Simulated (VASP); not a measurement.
# CrO2 in VASP: notebook

Aim: see how the results for CrO2 move with the level of theory and the settings. Levels: LDA, PBEsol, PBE. Tasks: single point.

All numbers are computed with VASP 6.6.1; they aren't measurements. Logs are shortened: lines on timing, memory, paths and dates and some standing lists are left out, and cuts for length are marked.

**1. The cell of the first run**

The cell holds a slab with vacuum, 3 atoms: a = 2.565 Å, b = 2.565 Å, c = 28.815 Å, α = 90.00°, β = 90.00°, γ = 120.00°.

**2. Single point, LDA**

INCAR reads:

```
  PREC = Accurate
  ENCUT = 520
  EDIFF = 1E-6
  ISMEAR = -1
  SIGMA = 0.02
  LREAL = False
  LASPH = True
  NELM = 100
  ALGO = Normal
  ISIF = 2
  LWAVE = False
  LCHARG = False
  LDIPOL = True
  IDIPOL = 3
  DIPOL = 0.5 0.5 0.312
  NBANDS = 19
```

KPOINTS reads:

```
Automatic mesh
0
Gamma
  12 12 1
```

POSCAR reads:

```
CrO2
1.0
    2.5652296793      0.0000000000      0.0000000000
   -1.2826148397      2.2215540688      0.0000000000
    0.0000000000      0.0000000000     28.8147732808
Cr O
1 2
Direct
    0.3333333333      0.6666666667      0.3123397818
    0.6666666667      0.3333333333      0.3518704631
    0.6666666667      0.3333333333      0.2728091005
```

Potentials or basis: VASP PAW LDA potentials, release 64 (Cr_pv, O).

Launch:

```
$ cat potpaw_LDA.64/Cr_pv/POTCAR potpaw_LDA.64/O/POTCAR > POTCAR
$ mpirun -np 1 vasp_std > vasp.out
```

OUTCAR:

```text
PREC = Accurate
   ENCUT = 520
   EDIFF = 1E-6
   ISMEAR = -1
   LREAL = False
   LASPH = True
   NELM = 100
   ISIF = 2

 ion  position               nearest neighbor table
   1  0.333  0.667  0.312-   2 1.87   3 1.87   2 1.87   3 1.87   2 1.87   3 1.87
   2  0.667  0.333  0.352-   1 1.87   1 1.87   1 1.87
   3  0.667  0.333  0.273-   1 1.87   1 1.87   1 1.87

  LATTYP: Found a hexagonal cell.
 ALAT       =     2.5652296793
 C/A-ratio  =    11.2328239118

  Lattice vectors:

 A1 = (   2.5652296793,   0.0000000000,   0.0000000000)
 A2 = (  -1.2826148397,   2.2215540688,   0.0000000000)
 A3 = (   0.0000000000,   0.0000000000,  28.8147732808)

Analysis of symmetry for initial positions (statically):
=====================================================================
 Subroutine PRICEL returns:
 Original cell was already a primitive cell.

 Routine SETGRP: Setting up the symmetry group for a
 hexagonal supercell.

 Subroutine GETGRP returns: Found 12 space group operations
 (whereof  6 operations were pure point group operations)
 out of a pool of 24 trial point group operations.

The static configuration has the point symmetry C_3v.
 The point group associated with its full space group is D_3h.

Analysis of symmetry for dynamics (positions and initial velocities):
=====================================================================
 Subroutine PRICEL returns:
 Original cell was already a primitive cell.

 Routine SETGRP: Setting up the symmetry group for a
 hexagonal supercell.

 Subroutine GETGRP returns: Found 12 space group operations
 (whereof  6 operations were pure point group operations)
 out of a pool of 24 trial point group operations.

The dynamic configuration has the point symmetry C_3v.
 The point group associated with its full space group is D_3h.

 Subroutine INISYM returns: Found 12 space group operations
 (whereof  6 operations are pure point group operations),
 and found     1 'primitive' translations

----------------------------------------------------------------------------------------

                                     Primitive cell

  volume of cell :     164.2095

  direct lattice vectors                    reciprocal lattice vectors
     2.565229679  0.000000000  0.000000000     0.389828641  0.225067671  0.000000000
    -1.282614840  2.221554069  0.000000000     0.000000000  0.450135342  0.000000000
     0.000000000  0.000000000 28.814773281     0.000000000  0.000000000  0.034704420

  length of vectors
     2.565229679  2.565229679 28.814773281     0.450135342  0.450135342  0.034704420

  position of ions in fractional coordinates (direct lattice)
     0.333333333  0.666666667  0.312339782
     0.666666667  0.333333333  0.351870463
     0.666666667  0.333333333  0.272809100
[... 82 lines left out ...]
   PSTRESS=    0.0 pullay stress
   NELECT =      24.0000    total number of electrons
   NUPDOWN=      -1.0000    fix difference up-down
   EMIN   =  10.00;   EMAX   =-10.00  energy-range for DOS
   EFERMI =   0.00;   METHOD = LEGACY
   ISMEAR =    -1;   SIGMA  =   0.02  broadening in eV -4-tet -1-fermi 0-gaus
   EFERMI_NEDOS =   21; number of points for ismear=-14 and -15
   IALGO  =     38    algorithm
   IMIX   =      4    mixing-type and parameters
     AMIX     =   0.40;   BMIX     =  1.00
     AMIX_MAG =   1.60;   BMIX_MAG =  1.00
  volume/ion in A,a.u.               =      54.74       369.38
  Fermi-wavevector in a.u.,A,eV,Ry     =   0.862341  1.629589 10.117732  0.743632
  Thomas-Fermi vector in A             =   1.980129
   LORBIT       =      0    0 simple, 1 ext, 2 COOP (PROOUT), +10 PAW based schemes
   GGA     = CA    functional components
   LHFCALC =     F    Hartree Fock is set to
   AEXX    =    0.0000 exact exchange contribution
   IVDW    =     0    specifies the selected vdW correction
   LEPSILON=     F    determine dielectric tensor
   LRPA    =     F    only Hartree local field effects (RPA)
 non-spin polarized calculation
  energy-cutoff  :      520.00
  volume of cell :      164.21
 maximum number of plane-waves:      4452
 NGX is ok and might be reduce to    20
   NGX =  9   NGY =  9   NGZ =107

 dipolmoment           0.000000      0.000000     -0.000003 electrons x Angstroem

 number of electron      23.9999996 magnetization

 dipolmoment           0.000000      0.000000      0.000003 electrons x Angstroem

 Free energy of the ion-electron system (eV)
  ---------------------------------------------------
  ext. energy  EPLUGINS =         0.00000000
  ---------------------------------------------------
  free energy    TOTEN  =       -27.48627944 eV

  energy without entropy =      -27.48627940  energy(sigma->0) =      -27.48627942

 E-fermi :  -5.0866     XC(G=0):  -2.4043

 val. band max:       -5.3295871474   @ k =   0.0000   0.0000   0.0000
 cond. band min:      -4.8297416071   @ k =   0.3333   0.3333   0.0000
 fundamental gap:      0.4998455403
 Fermi energy:        -5.0865556410

 k-point     1 :       0.0000    0.0000    0.0000
  band No.  band energies     occupation
      1     -49.3886      2.00000
      2     -49.0634      2.00000
      3     -49.0634      2.00000
      4     -25.9839      2.00000
      5     -23.9605      2.00000
      6     -12.6902      2.00000
[... 395 lines left out ...]
      6     -12.8406      2.00000
[... 11 lines left out ...]
     18       6.7070      0.00000
     19      10.1542      0.00000

------------------------ aborting loop because EDIFF is reached ----------------------------------------

 vacuum level on the upper side and lower side of the slab       (xc-potential included)        -0.009        -0.009

  FORCE on cell =-STRESS in cart. coord.  units (eV):
  Direction    XX          YY          ZZ          XY          YZ          ZX
  --------------------------------------------------------------------------------------
  -------------------------------------------------------------------------------------
  Total        0.3798337      0.3798337      0.3836329     -0.0000000      0.0000000      0.0000000
  in kB        3.7060029      3.7060029      3.7430709     -0.0000000      0.0000000      0.0000000
  external PRESSURE =       3.7183589 kB  Pullay stress =       0.0000000 kB

 VOLUME and BASIS-vectors are now :
 -----------------------------------------------------------------------------
  energy-cutoff  :      520.00
  volume of cell :      164.21
      direct lattice vectors                 reciprocal lattice vectors
     2.565229679  0.000000000  0.000000000     0.389828641  0.225067671  0.000000000
    -1.282614840  2.221554069  0.000000000     0.000000000  0.450135342  0.000000000
     0.000000000  0.000000000 28.814773281     0.000000000  0.000000000  0.034704420

 POSITION                                       TOTAL-FORCE (eV/Angst)
 -----------------------------------------------------------------------------------
     -0.00000      1.48104      9.00000         0.000000      0.000000      0.000000
      1.28261      0.74052     10.13907        -0.000000     -0.000000      0.193443
      1.28261      0.74052      7.86093        -0.000000     -0.000000     -0.193443
 -----------------------------------------------------------------------------------
    total drift:                               -0.000002      0.000001     -0.000075

  FREE ENERGIE OF THE ION-ELECTRON SYSTEM (eV)
  ---------------------------------------------------
  free  energy   TOTEN  =       -27.4862794405 eV

  energy  without entropy=      -27.4862794007  energy(sigma->0) =      -27.48627942

 vacuum level on the upper side and lower side of the slab         2.212         2.212
```

OSZICAR:

```text
N       E                     dE             d eps       ncg     rms          rms(c)
DAV:   1     0.209636244346E+03    0.20964E+03   -0.12707E+04   898   0.102E+03
DAV:   2    -0.129507353641E+02   -0.22259E+03   -0.21625E+03   970   0.287E+02
DAV:   3    -0.345222593374E+02   -0.21572E+02   -0.21480E+02   836   0.971E+01
[... 17 lines left out ...]
DAV:  21    -0.274862734488E+02   -0.10193E-04   -0.10831E-06   586   0.804E-03    0.213E-03
DAV:  22    -0.274862763756E+02   -0.29267E-05   -0.28950E-07   539   0.532E-03    0.119E-03
DAV:  23    -0.274862778130E+02   -0.14374E-05   -0.18604E-07   495   0.366E-03    0.926E-04
DAV:  24    -0.274862791953E+02   -0.13824E-05   -0.77112E-08   497   0.183E-03    0.928E-04
DAV:  25    -0.274862794405E+02   -0.24521E-06   -0.30783E-08   517   0.126E-03
   1 F= -.27486279E+02 E0= -.27486279E+02  d E =-.397796E-07
```

stdout:

```text
POSCAR found type information on POSCAR CrO
 POSCAR found :  2 types and       3 ions
 scaLAPACK will be used
 LDA part: xc-table for (Slater(with rela. corr.)+CA(PZ))
 , standard interpolation
 POSCAR, INCAR and KPOINTS ok, starting setup
 FFT: planning ... GRIDC
 FFT: planning ... GRID_SOFT
 FFT: planning ... GRID
 WAVECAR not read
 entering main loop
```

Run time: 48 s. Hardware: 1 thread of Intel Xeon 6975P-C (Granite Rapids), shared host; peak memory 0.24 GiB.

Results:

```
Free energy            : -27.4863 eV
Largest force          : 0.193 eV/Å
Band gap on the k mesh : 0.50 eV (least direct gap 1.79 eV)
```

Forces on the atoms (eV/Å):
```
Cr   0.000  0.000  0.000
O    0.000  0.000  0.193
O    0.000  0.000 -0.193
```

**3. Single point, PBEsol**

This run uses another cell than the first one.

INCAR reads:

```
  ALGO = Normal
  DIPOL = 0.5 0.5 0.312
  EDIFF = 1E-6
  ENCUT = 520
  GGA = PS
  IDIPOL = 3
  ISIF = 2
  ISMEAR = -1
  LASPH = True
  LCHARG = False
  LDIPOL = True
  LREAL = False
  LWAVE = False
  NBANDS = 19
  NELM = 60
  PREC = Accurate
  SIGMA = 0.02
```

KPOINTS reads:

```
k-points
0
Gamma
  12 12 1
```

POSCAR reads:

```
CrO2
1.0
    2.5874086474      0.0000000000      0.0000000000
   -1.2937043237      2.2407616186      0.0000000000
    0.0000000000      0.0000000000     28.8147732808
Cr O
1 2
Direct
    0.3333333333      0.6666666667      0.3123397818
    0.6666666667      0.3333333333      0.3522095596
    0.6666666667      0.3333333333      0.2724700040
```

Potentials or basis: VASP PAW PBE potentials, release 64 (Cr_pv, O).

Launch:

```
$ cat potpaw_PBE.64/Cr_pv/POTCAR potpaw_PBE.64/O/POTCAR > POTCAR
$ mpirun -np 1 vasp_std > vasp.out
```

OUTCAR:

```text
EDIFF = 1E-6
   ENCUT = 520
   GGA = PS
   ISIF = 2
   ISMEAR = -1
   LASPH = True
   LREAL = False
   NELM = 60
   PREC = Accurate

 ion  position               nearest neighbor table
   1  0.333  0.667  0.312-   2 1.88   3 1.88   2 1.88   3 1.88   2 1.88   3 1.88
   2  0.667  0.333  0.352-   1 1.88   1 1.88   1 1.88
   3  0.667  0.333  0.272-   1 1.88   1 1.88   1 1.88

  LATTYP: Found a hexagonal cell.
 ALAT       =     2.5874086474
 C/A-ratio  =    11.1365374425

  Lattice vectors:

 A1 = (   2.5874086474,   0.0000000000,   0.0000000000)
 A2 = (  -1.2937043237,   2.2407616186,   0.0000000000)
 A3 = (   0.0000000000,   0.0000000000,  28.8147732808)

Analysis of symmetry for initial positions (statically):
=====================================================================
 Subroutine PRICEL returns:
 Original cell was already a primitive cell.

 Routine SETGRP: Setting up the symmetry group for a
 hexagonal supercell.

 Subroutine GETGRP returns: Found 12 space group operations
 (whereof  6 operations were pure point group operations)
 out of a pool of 24 trial point group operations.

The static configuration has the point symmetry C_3v.
 The point group associated with its full space group is D_3h.

Analysis of symmetry for dynamics (positions and initial velocities):
=====================================================================
 Subroutine PRICEL returns:
 Original cell was already a primitive cell.

 Routine SETGRP: Setting up the symmetry group for a
 hexagonal supercell.

 Subroutine GETGRP returns: Found 12 space group operations
 (whereof  6 operations were pure point group operations)
 out of a pool of 24 trial point group operations.

The dynamic configuration has the point symmetry C_3v.
 The point group associated with its full space group is D_3h.

 Subroutine INISYM returns: Found 12 space group operations
 (whereof  6 operations are pure point group operations),
 and found     1 'primitive' translations

----------------------------------------------------------------------------------------
[... 115 lines left out ...]
   LHFCALC =     F    Hartree Fock is set to
   AEXX    =    0.0000 exact exchange contribution
   IVDW    =     0    specifies the selected vdW correction
   LEPSILON=     F    determine dielectric tensor
   LRPA    =     F    only Hartree local field effects (RPA)
 non-spin polarized calculation
  energy-cutoff  :      520.00
  volume of cell :      167.06
 maximum number of plane-waves:      4532
 NGX is ok and might be reduce to    20
   NGX =  9   NGY =  9   NGZ =107

 dipolmoment           0.000000      0.000000     -0.000016 electrons x Angstroem

 number of electron      24.0000006 magnetization

 dipolmoment           0.000000      0.000000      0.000002 electrons x Angstroem

 Free energy of the ion-electron system (eV)
  ---------------------------------------------------
  ext. energy  EPLUGINS =         0.00000000
  ---------------------------------------------------
  free energy    TOTEN  =       -26.12920706 eV

  energy without entropy =      -26.12920699  energy(sigma->0) =      -26.12920702

 E-fermi :  -4.8714     XC(G=0):  -2.3279

 val. band max:       -5.1018806000   @ k =   0.0000   0.0000   0.0000
 cond. band min:      -4.6270538132   @ k =   0.3333   0.3333   0.0000
 fundamental gap:      0.4748267868
 Fermi energy:        -4.8713696782

 k-point     1 :       0.0000    0.0000    0.0000
  band No.  band energies     occupation
      1     -49.3459      2.00000
      2     -49.0706      2.00000
      3     -49.0706      2.00000
      4     -25.7863      2.00000
      5     -23.8812      2.00000
      6     -12.3287      2.00000
[... 395 lines left out ...]
      6     -12.3894      2.00000
[... 11 lines left out ...]
     18       6.6624      0.00000
     19      10.3648      0.00000

------------------------ aborting loop because EDIFF is reached ----------------------------------------

 vacuum level on the upper side and lower side of the slab       (xc-potential included)        -0.009        -0.009

  FORCE on cell =-STRESS in cart. coord.  units (eV):
  Direction    XX          YY          ZZ          XY          YZ          ZX
  --------------------------------------------------------------------------------------
  -------------------------------------------------------------------------------------
  Total        0.2122996      0.2122996      0.2173322      0.0000000      0.0000000      0.0000000
  in kB        2.0360287      2.0360287      2.0842935      0.0000000      0.0000000      0.0000000
  external PRESSURE =       2.0521170 kB  Pullay stress =       0.0000000 kB

 VOLUME and BASIS-vectors are now :
 -----------------------------------------------------------------------------
  energy-cutoff  :      520.00
  volume of cell :      167.06
      direct lattice vectors                 reciprocal lattice vectors
     2.587408647  0.000000000  0.000000000     0.386487075  0.223138417  0.000000000
    -1.293704324  2.240761619  0.000000000     0.000000000  0.446276834  0.000000000
     0.000000000  0.000000000 28.814773281     0.000000000  0.000000000  0.034704420

 POSITION                                       TOTAL-FORCE (eV/Angst)
 -----------------------------------------------------------------------------------
     -0.00000      1.49384      9.00000         0.000000     -0.000000      0.000000
      1.29370      0.74692     10.14884        -0.000000      0.000000      0.121683
      1.29370      0.74692      7.85116        -0.000000      0.000000     -0.121683
 -----------------------------------------------------------------------------------
    total drift:                               -0.000001      0.000000     -0.000125

  FREE ENERGIE OF THE ION-ELECTRON SYSTEM (eV)
  ---------------------------------------------------
  free  energy   TOTEN  =       -26.1292070573 eV

  energy  without entropy=      -26.1292069865  energy(sigma->0) =      -26.12920702

 vacuum level on the upper side and lower side of the slab         2.154         2.154
```

OSZICAR:

```text
N       E                     dE             d eps       ncg     rms          rms(c)
DAV:   1     0.213546431074E+03    0.21355E+03   -0.12512E+04   898   0.101E+03
DAV:   2    -0.126455041092E+02   -0.22619E+03   -0.22082E+03   991   0.288E+02
DAV:   3    -0.331138744952E+02   -0.20468E+02   -0.20381E+02   797   0.959E+01
[... 19 lines left out ...]
DAV:  23    -0.261292018345E+02   -0.84995E-05   -0.94174E-07   584   0.632E-03    0.201E-03
DAV:  24    -0.261292035400E+02   -0.17054E-05   -0.59996E-08   517   0.221E-03    0.140E-03
DAV:  25    -0.261292053837E+02   -0.18437E-05   -0.89156E-08   502   0.211E-03    0.806E-04
DAV:  26    -0.261292066333E+02   -0.12496E-05   -0.39804E-08   489   0.116E-03    0.113E-04
DAV:  27    -0.261292070573E+02   -0.42404E-06   -0.11026E-08   493   0.562E-04
   1 F= -.26129207E+02 E0= -.26129207E+02  d E =-.708874E-07
```

Run time: 52 s. Hardware: 1 thread of Intel Xeon 6975P-C (Granite Rapids), shared host; peak memory 0.28 GiB.

What came out:

| Item | Value |
| --- | --- |
| Free energy | -26.1292 eV |
| Largest force | 0.122 eV/Å |
| Band gap on the k mesh | 0.47 eV (least direct gap 1.72 eV) |

Forces in eV/Å, atoms in the order of the input:
```
Cr   0.000  0.000  0.000
O    0.000  0.000  0.122
O    0.000  0.000 -0.122
```

Caveat: the PAW data sets were made with another functional, which shifts forces and pressure a little.

[end of part 1 of 3]
